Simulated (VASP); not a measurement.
# TlBr (Pm-3m) in VASP: a series of runs

TlBr is run at these levels: PBEsol+D4, PBE-based screened hybrid with 25 % exact exchange; tasks: relaxation of cell and atoms.

Program: VASP 6.6.1. These are calculated values, not measurements. Logs are shortened: lines on timing, memory, paths and dates and some standing lists are left out, and cuts for length are marked.

## (1) The cell of the first run

The structure is cubic, space group Pm-3m (No. 221). Conventional cell: a = 3.980 Å, b = 3.980 Å, c = 3.980 Å, α = 90.00°, β = 90.00°, γ = 90.00°. Within 4.5 Å of Tl (site symmetry m-3m) lie 8 Br at 3.45 Å and 6 Tl at 3.98 Å. Within 4.5 Å of Br (site symmetry m-3m) lie 8 Tl at 3.45 Å and 6 Br at 3.98 Å.

## (2) Relaxation of cell and atoms, PBEsol+D4

INCAR reads:

```
  PREC = Accurate
  ENCUT = 500
  EDIFF = 1E-7
  ISMEAR = -1
  SIGMA = 0.05
  LREAL = False
  LASPH = True
  NELM = 120
  ALGO = Normal
  ISIF = 3
  LWAVE = False
  LCHARG = False
  GGA = PS
  IVDW = 13
  IBRION = 2
  NSW = 80
  EDIFFG = -0.02
  GGA_COMPAT = False
  NELMIN = 4
```

KPOINTS reads:

```
Automatic mesh
0
Gamma
  7 7 7
```

POSCAR reads:

```
TlBr
1.0
    3.9800000000      0.0000000000      0.0000000000
    0.0000000000      3.9800000000      0.0000000000
    0.0000000000      0.0000000000      3.9800000000
Tl Br
1 1
Direct
    0.0000000000      0.0000000000      0.0000000000
    0.5000000000      0.5000000000      0.5000000000
```

Potentials or basis: VASP PAW PBE potentials, release 64 (Tl_d, Br).

Run with:

```
$ cat potpaw_PBE.64/Tl_d/POTCAR potpaw_PBE.64/Br/POTCAR > POTCAR
$ mpirun -np 1 vasp_std > vasp.out
```

OUTCAR:

```text
PREC = Accurate
   ENCUT = 500
   EDIFF = 1E-7
   ISMEAR = -1
   LREAL = False
   LASPH = True
   NELM = 120
   ISIF = 3
   GGA = PS
   IVDW = 13
   IBRION = 2
   NSW = 80
   EDIFFG = -0.02
   NELMIN = 4

 ion  position               nearest neighbor table
   1  0.000  0.000  0.000-   2 3.45   2 3.45   2 3.45   2 3.45   2 3.45   2 3.45   2 3.45   2 3.45

   2  0.500  0.500  0.500-   1 3.45   1 3.45   1 3.45   1 3.45   1 3.45   1 3.45   1 3.45   1 3.45

  LATTYP: Found a simple cubic cell.
 ALAT       =     3.9800000000

  Lattice vectors:

 A1 = (   3.9800000000,   0.0000000000,   0.0000000000)
 A2 = (   0.0000000000,   3.9800000000,   0.0000000000)
 A3 = (   0.0000000000,   0.0000000000,   3.9800000000)

Analysis of symmetry for initial positions (statically):
=====================================================================
 Subroutine PRICEL returns:
 Original cell was already a primitive cell.

 Routine SETGRP: Setting up the symmetry group for a
 simple cubic supercell.

 Subroutine GETGRP returns: Found 48 space group operations
 (whereof 48 operations were pure point group operations)
 out of a pool of 48 trial point group operations.

The static configuration has the point symmetry O_h .

Analysis of symmetry for dynamics (positions and initial velocities):
=====================================================================
 Subroutine PRICEL returns:
 Original cell was already a primitive cell.

 Routine SETGRP: Setting up the symmetry group for a
 simple cubic supercell.

 Subroutine GETGRP returns: Found 48 space group operations
 (whereof 48 operations were pure point group operations)
 out of a pool of 48 trial point group operations.

The dynamic configuration has the point symmetry O_h .

 Subroutine INISYM returns: Found 48 space group operations
 (whereof 48 operations are pure point group operations),
 and found     1 'primitive' translations

----------------------------------------------------------------------------------------

                                     Primitive cell

  volume of cell :      63.0448

  direct lattice vectors                    reciprocal lattice vectors
     3.980000000  0.000000000  0.000000000     0.251256281  0.000000000  0.000000000
     0.000000000  3.980000000  0.000000000     0.000000000  0.251256281  0.000000000
     0.000000000  0.000000000  3.980000000     0.000000000  0.000000000  0.251256281

  length of vectors
     3.980000000  3.980000000  3.980000000     0.251256281  0.251256281  0.251256281

  position of ions in fractional coordinates (direct lattice)
     0.000000000  0.000000000  0.000000000
[... 56 lines left out ...]
   number of dos      NEDOS =    301   number of ions     NIONS =      2
   total plane-waves  NPLWV =  27000
   dimension x,y,z NGX =    30 NGY =   30 NGZ =   30
   dimension x,y,z NGXF=    60 NGYF=   60 NGZF=   60
   ions per type =               1   1
   NGX,Y,Z   is equivalent  to a cutoff of  12.53, 12.53, 12.53 a.u.
   NGXF,Y,Z  is equivalent  to a cutoff of  25.06, 25.06, 25.06 a.u.
 SYSTEM =  unknown system
   PREC   = accura    normal or accurate (medium, high low for compatibility)
   ISTART =      0    job   : 0-new  1-cont  2-samecut
   ICHARG =      2    charge: 1-file 2-atom 10-const
   ISPIN  =      1    spin polarized calculation?
   LNONCOLLINEAR =      F non collinear calculations
   LSORBIT =      F    spin-orbit coupling
   LASPH  =      T    aspherical Exc in radial PAW
   ENCUT  =  500.0 eV  36.75 Ry    6.06 a.u.   7.26  7.26  7.26*2*pi/ulx,y,z
   NELM   =    120;   NELMIN=  4; NELMDL= -5     # of ELM steps
   EDIFF  = 0.1E-06   stopping-criterion for ELM
   LREAL  =      F    real-space projection
   EDIFFG = -.2E-01   stopping-criterion for IOM
   NSW    =     80    number of steps for IOM
   IBRION =      2    ionic relax: 0-MD 1-quasi-New 2-CG
   NFREE  =      1    steps in history (QN), initial steepest desc. (CG)
   ISIF   =      3    stress and relaxation
   ISYM   =      2    0-nonsym 1-usesym 2-fastsym
   POTIM  = 0.5000    time-step for ionic-motion
   TEBEG  =    0.0;   TEEND  =   0.0 temperature during run
   PSTRESS=    0.0 pullay stress
   NELECT =      20.0000    total number of electrons
   NUPDOWN=      -1.0000    fix difference up-down
   EMIN   =  10.00;   EMAX   =-10.00  energy-range for DOS
   EFERMI =   0.00;   METHOD = LEGACY
   ISMEAR =    -1;   SIGMA  =   0.05  broadening in eV -4-tet -1-fermi 0-gaus
   EFERMI_NEDOS =   21; number of points for ismear=-14 and -15
   IALGO  =     38    algorithm
   IMIX   =      4    mixing-type and parameters
     AMIX     =   0.40;   BMIX     =  1.00
     AMIX_MAG =   1.60;   BMIX_MAG =  1.00
  volume/ion in A,a.u.               =      31.52       212.72
  Fermi-wavevector in a.u.,A,eV,Ry     =   1.116525  2.109926 16.961403  1.246628
  Thomas-Fermi vector in A             =   2.253140
   LORBIT       =      0    0 simple, 1 ext, 2 COOP (PROOUT), +10 PAW based schemes
   GGA     = PS    functional components
   LHFCALC =     F    Hartree Fock is set to
   AEXX    =    0.0000 exact exchange contribution
   IVDW    =    13    specifies the selected vdW correction
   LEPSILON=     F    determine dielectric tensor
   LRPA    =     F    only Hartree local field effects (RPA)
 conjugate gradient relaxation of ions
 non-spin polarized calculation
  energy-cutoff  :      500.00
  volume of cell :       63.04
 maximum number of plane-waves:      1614
 NGX is ok and might be reduce to    30
   NGX = 15   NGY = 15   NGZ = 15

--------------------------------------- Ionic step        1  -------------------------------------------

 number of electron      20.0000005 magnetization

 Free energy of the ion-electron system (eV)
  ---------------------------------------------------
  ext. energy  EPLUGINS =         0.00000000
  ---------------------------------------------------
  free energy    TOTEN  =        -6.02012389 eV

  energy without entropy =       -6.02012389  energy(sigma->0) =       -6.02012389

------------------------ aborting loop because EDIFF is reached ----------------------------------------

  DFT-D4 for vdW energy calculation

  Edisp (eV):   -0.38548
[... 71 lines left out ...]
--------------------------------------- Ionic step        3  -------------------------------------------

 number of electron      20.0000004 magnetization

 Free energy of the ion-electron system (eV)
  ---------------------------------------------------
  ext. energy  EPLUGINS =         0.00000000
  ---------------------------------------------------
  free energy    TOTEN  =        -6.02103190 eV

  energy without entropy =       -6.02103190  energy(sigma->0) =       -6.02103190

 E-fermi :   3.1232     XC(G=0):  -9.1922

 val. band max:        2.0932535379   @ k =   0.4286   0.0000   0.0000
 cond. band min:       4.2823368230   @ k =   0.4286   0.0000   0.0000
 fundamental gap:      2.1890832851
 Fermi energy:         3.1232030364

 k-point     1 :       0.0000    0.0000    0.0000
  band No.  band energies     occupation
      1     -11.4976      2.00000
      2      -7.7916      2.00000
      3      -7.7916      2.00000
      4      -7.6114      2.00000
      5      -7.6114      2.00000
      6      -7.6114      2.00000
      7      -2.4464      2.00000
      8       0.9454      2.00000
      9       0.9454      2.00000
     10       0.9454      2.00000
     11       9.1327      0.00000
     12       9.1327      0.00000
     13       9.4479      0.00000
     14       9.4479      0.00000
[... 354 lines left out ...]
  FREE ENERGIE OF THE ION-ELECTRON SYSTEM (eV)
  ---------------------------------------------------
  free  energy   TOTEN  =        -6.4057535855 eV

  energy  without entropy=       -6.4057535854  energy(sigma->0) =       -6.40575359

 reached required accuracy - stopping structural energy minimisation
```

OSZICAR:

```text
N       E                     dE             d eps       ncg     rms          rms(c)
DAV:   1     0.904366301179E+02    0.90437E+02   -0.97920E+03   600   0.120E+03
DAV:   2    -0.275675728627E+01   -0.93193E+02   -0.90547E+02   704   0.236E+02
DAV:   3    -0.623837158980E+01   -0.34816E+01   -0.34760E+01   596   0.412E+01
[... 23 lines left out ...]
DAV:   3    -0.602108631522E+01    0.18226E-02   -0.67269E-03   566   0.659E-01    0.165E-01
DAV:   4    -0.602103759915E+01    0.48716E-04   -0.15030E-04   572   0.932E-02    0.186E-02
DAV:   5    -0.602103234147E+01    0.52577E-05   -0.41322E-05   596   0.498E-02    0.826E-03
DAV:   6    -0.602103194626E+01    0.39520E-06   -0.19042E-06   596   0.116E-02    0.312E-03
DAV:   7    -0.602103189881E+01    0.47458E-07   -0.11163E-07   352   0.250E-03
   3 F= -.64057536E+01 E0= -.64057536E+01  d E =-.152941E-03
```

CONTCAR:

```text
TlBr
   1.00000000000000
     3.9774245145929950   -0.0000000000000000    0.0000000000000000
     0.0000000000000000    3.9774245145929950    0.0000000000000000
     0.0000000000000000   -0.0000000000000000    3.9774245145929950
  Tl              Br
     1     1
Direct
     0.0000000000000000    0.0000000000000000    0.0000000000000000
     0.5000000000000000    0.5000000000000000    0.5000000000000000

  0.00000000E+00  0.00000000E+00  0.00000000E+00
  0.00000000E+00  0.00000000E+00  0.00000000E+00
```

Wall time 66 s (1 thread of Intel Xeon 8259CL, shared host); peak memory 0.18 GiB.

Results:

```
Free energy                           : -6.4058 eV
Relaxed volume                        : 31.46 Å³/atom
Relaxed cell                          : a = 3.977 Å, b = 3.977 Å, c = 3.977 Å, α = 90.00°, β = 90.00°, γ = 90.00°
Space group after relaxing (to 0.1 Å) : Pm-3m (No. 221)
Energy gained by relaxing             : 0.1 meV/atom
Ionic steps                           : 3
Pressure after relaxing               : 0.0 GPa
Band gap on the k mesh                : 2.19 eV
Dispersion energy per atom            : -0.192 eV
```

Step by step:
| step | energy change (eV) | largest force (eV/Å) | pressure (GPa) | volume (Å³) |
| --- | --- | --- | --- | --- |
| 1 | 0.0000 | 0.0000 | -0.37 | 63.04 |
| 2 | 0.0026 | 0.0000 | 1.57 | 62.38 |
| 3 | -0.0002 | 0.0000 | -0.03 | 62.92 |

Final structure:
```cif
data_structure
_symmetry_space_group_name_H-M 'P 1'
_symmetry_Int_Tables_number 1
_cell_length_a 3.9774
_cell_length_b 3.9774
_cell_length_c 3.9774
_cell_angle_alpha 90.000
_cell_angle_beta 90.000
_cell_angle_gamma 90.000
_cell_volume 62.92
loop_
_atom_site_label
_atom_site_type_symbol
_atom_site_fract_x
_atom_site_fract_y
_atom_site_fract_z
_atom_site_occupancy
Tl1 Tl 0.00000 0.00000 0.00000 1
Br1 Br 0.50000 0.50000 0.50000 1
```

Levels at points of the mesh, in eV from the valence-band top:
| k point | band 6 | band 7 | band 8 | band 9 | band 10 | band 11 | band 12 | band 13 | band 14 |
| --- | --- | --- | --- | --- | --- | --- | --- | --- | --- |
| (0.00, 0.00, 0.00) | -9.70 | -4.54 | -1.15 | -1.15 | -1.15 | 7.04 | 7.04 | 7.35 | 7.35 |

Caveat: the PAW data sets were made with another functional, which shifts forces and pressure a little; spin-orbit coupling is left out, which moves the levels of the heavy elements; an odd mesh through Γ misses points on the zone boundary, where band edges can lie. A hybrid or GW would open this gap; PBEsol tends to underestimate it.

## (3) Relaxation of cell and atoms, PBE-based screened hybrid with 25 % exact exchange

POSCAR is that of step 2.

INCAR.step1 reads:

```
ALGO = Normal
EDIFF = 1E-5
EDIFFG = -0.005
ENCUT = 500
GGA = PE
GGA_COMPAT = False
IBRION = 2
ISIF = 3
ISMEAR = -1
LASPH = True
LCHARG = False
LREAL = False
LWAVE = True
NBANDS = 17
NELM = 120
NELMIN = 4
NSW = 100
PREC = Accurate
SIGMA = 0.05
```

INCAR.step2 reads:

```
AEXX = 0.25
ALGO = Normal
EDIFF = 1E-7
EDIFFG = -0.01
ENCUT = 500
GGA = PE
GGA_COMPAT = False
HFSCREEN = 0.3
IBRION = 2
ISIF = 3
ISMEAR = -1
ISTART = 1
LASPH = True
LCHARG = False
LHFCALC = True
LREAL = False
LWAVE = False
NELM = 120
NELMIN = 4
NSW = 60
PREC = Accurate
PRECFOCK = Normal
SIGMA = 0.05
```

KPOINTS reads:

```
k-points
0
Gamma
  4 4 4
```

Potentials or basis: VASP PAW PBE potentials, release 64 (Tl_d, Br).

Run with:

```
$ cat potpaw_PBE.64/Tl_d/POTCAR potpaw_PBE.64/Br/POTCAR > POTCAR
$ cp INCAR.step1 INCAR
$ mpirun -np 1 vasp_std > vasp.out
$ cp INCAR.step2 INCAR
$ mpirun -np 1 vasp_std > vasp.out
```

OUTCAR:

```text
AEXX = 0.25
   EDIFF = 1E-7
   EDIFFG = -0.01
   ENCUT = 500
   GGA = PE
   HFSCREEN = 0.3
   IBRION = 2
   ISIF = 3
   ISMEAR = -1
   ISTART = 1
   LASPH = True
   LHFCALC = True
   LREAL = False
   NELM = 120
   NELMIN = 4
   NSW = 60
   PREC = Accurate
   PRECFOCK = Normal

 ion  position               nearest neighbor table
   1  0.000  0.000  0.000-   2 3.45   2 3.45   2 3.45   2 3.45   2 3.45   2 3.45   2 3.45   2 3.45

   2  0.500  0.500  0.500-   1 3.45   1 3.45   1 3.45   1 3.45   1 3.45   1 3.45   1 3.45   1 3.45

  LATTYP: Found a simple cubic cell.
 ALAT       =     3.9800000000

  Lattice vectors:

 A1 = (   3.9800000000,   0.0000000000,   0.0000000000)
 A2 = (   0.0000000000,   3.9800000000,   0.0000000000)
 A3 = (   0.0000000000,   0.0000000000,   3.9800000000)

Analysis of symmetry for initial positions (statically):
[... 176 lines left out ...]
  in kB       10.0337059     10.0337059     10.0337059      0.0000000      0.0000000     -0.0000000
  external PRESSURE =      10.0337059 kB  Pullay stress =       0.0000000 kB
[... 59 lines left out ...]
--------------------------------------- Ionic step        3  -------------------------------------------

 number of electron      20.0000002 magnetization

 Free energy of the ion-electron system (eV)
  ---------------------------------------------------
  ext. energy  EPLUGINS =         0.00000000
  ---------------------------------------------------
  free energy    TOTEN  =        -6.38340829 eV

  energy without entropy =       -6.38340829  energy(sigma->0) =       -6.38340829

 E-fermi :   2.5404     XC(G=0):  -7.4330

 val. band max:        1.4966410454   @ k =   0.5000   0.0000   0.0000
 cond. band min:       4.0138867929   @ k =   0.5000   0.0000   0.0000
 fundamental gap:      2.5172457475
 Fermi energy:         2.5404149383

 k-point     1 :       0.0000    0.0000    0.0000
  band No.  band energies     occupation
      1     -13.2326      2.00000
      2      -9.7627      2.00000
      3      -9.7627      2.00000
      4      -9.6164      2.00000
      5      -9.6164      2.00000
      6      -9.6164      2.00000
      7      -3.1395      2.00000
      8       0.1476      2.00000
      9       0.1476      2.00000
     10       0.1476      2.00000
     11       9.2691      0.00000
     12       9.4178      0.00000
     13       9.4178      0.00000
     14       9.4178      0.00000
[... 180 lines left out ...]
  FREE ENERGIE OF THE ION-ELECTRON SYSTEM (eV)
  ---------------------------------------------------
  free  energy   TOTEN  =        -6.3834082950 eV

  energy  without entropy=       -6.3834082949  energy(sigma->0) =       -6.38340829

 reached required accuracy - stopping structural energy minimisation
```

OUTCAR.step1:

```text
EDIFF = 1E-5
   EDIFFG = -0.005
   ENCUT = 500
   GGA = PE
   IBRION = 2
   ISIF = 3
   ISMEAR = -1
   LASPH = True
   LREAL = False
   NELM = 120
   NELMIN = 4
   NSW = 100
   PREC = Accurate

[... 368 lines left out ...]
 fundamental gap:      1.9969723662
 Fermi energy:         2.7948522618

 k-point     1 :       0.0000    0.0000    0.0000
  band No.  band energies     occupation
      1     -11.6029      2.00000
      2      -8.2085      2.00000
      3      -8.2085      2.00000
      4      -8.0586      2.00000
      5      -8.0586      2.00000
      6      -8.0586      2.00000
[... 218 lines left out ...]
  FREE ENERGIE OF THE ION-ELECTRON SYSTEM (eV)
  ---------------------------------------------------
  free  energy   TOTEN  =        -5.5353409415 eV

  energy  without entropy=       -5.5353409411  energy(sigma->0) =       -5.53534094

 reached required accuracy - stopping structural energy minimisation
```

Wall time 38 min (1 thread of AMD EPYC 7R43 (Zen 3), shared host); peak memory 0.24 GiB.

Results:

```
Free energy                           : -6.3834 eV
Relaxed volume                        : 32.96 Å³/atom
Relaxed cell                          : a = 4.040 Å, b = 4.040 Å, c = 4.040 Å, α = 90.00°, β = 90.00°, γ = 90.00°
Space group after relaxing (to 0.1 Å) : Pm-3m (No. 221)
Energy gained by relaxing             : 4.3 meV/atom
Ionic steps                           : 3
Pressure after relaxing               : 0.0 GPa
Band gap on the k mesh                : 2.52 eV
```

Step by step:
```csv
step,energy change (eV),largest force (eV/Å),pressure (GPa),volume (Å³)
1,0.0000,0.0000,1.00,63.04
2,-0.0075,0.0000,0.34,64.86
3,-0.0086,0.0000,-0.01,65.92
```

Final structure:
```xyz
2
Lattice="4.0397 0.0000 0.0000 0.0000 4.0397 0.0000 0.0000 0.0000 4.0397" Properties=species:S:1:pos:R:3 pbc="T T T"
Tl    0.0000    0.0000    0.0000
Br    2.0198    2.0198    2.0198
```

Caveat: the PAW data sets were made with another functional, which shifts forces and pressure a little; spin-orbit coupling is left out, which moves the levels of the heavy elements.
